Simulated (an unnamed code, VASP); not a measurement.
## ZnCd2O3 in VASP and in the unnamed code

```xyz
6
Lattice="3.2588 0.0000 0.0000 -1.6294 2.8222 0.0000 0.0000 0.0000 8.0704" Properties=species:S:1:pos:R:3 pbc="T T T"
Zn    0.0000    0.0000    0.0000
Cd    0.0000    1.8815    5.4573
Cd    1.6294    0.9407    2.6130
O     1.6294    0.9407    6.9064
O     0.0000    0.0000    4.0352
O     0.0000    1.8815    1.1640
```

Alike in both runs: functional PBE; k mesh 12 × 12 × 6; occupations fermi-dirac, width 0.15 eV; no spin polarisation.

The unnamed code relaxed the structure, and its values are those at the end. VASP's run is a single point on that final structure, the one shown.

|  | VASP | unnamed code |
| --- | --- | --- |
| version | VASP 6.6.1 | unnamed code |
| potentials or method | VASP PAW PBE potentials, release 64 (Zn, Cd, O) | scalar-relativistic, plane waves, PAW |
| plane-wave cutoff (eV) | 600 | 420 |
| valence electrons in the cell | 54 | 70 |

The unnamed code gave:

| Item | Value |
| --- | --- |
| gap on the k mesh at the Fermi level (eV) | none |
| pressure (GPa) | 0.0 |
| rms of the force components (eV/Å) | 0.000 |

**Question.** Which values does VASP return?

**Answer.** gap on the k mesh at the Fermi level (eV): none; pressure (GPa): 0.9; rms of the force components (eV/Å): 0.015.

A gap of «none» marks a metal or a gap that the smearing closes. VASP's potentials hold 54 valence electrons a cell and the unnamed code's 70, so a difference there can come from the potentials and not from the codes.

How long it took:

- unnamed code: 21 s of wall time on 4 threads of an Arm Neoverse V1, started by `dft run input.yaml --threads 4 --pin off --max-ram 8192MiB --backend cpu --events-out ev --progress --plain --runs-dir out`.

Each time is that of a single run on a shared host, so it is rough. The unnamed code's time covers its whole relaxation, of 4 steps. The unnamed code was a development build. These times show the scale of the cost.
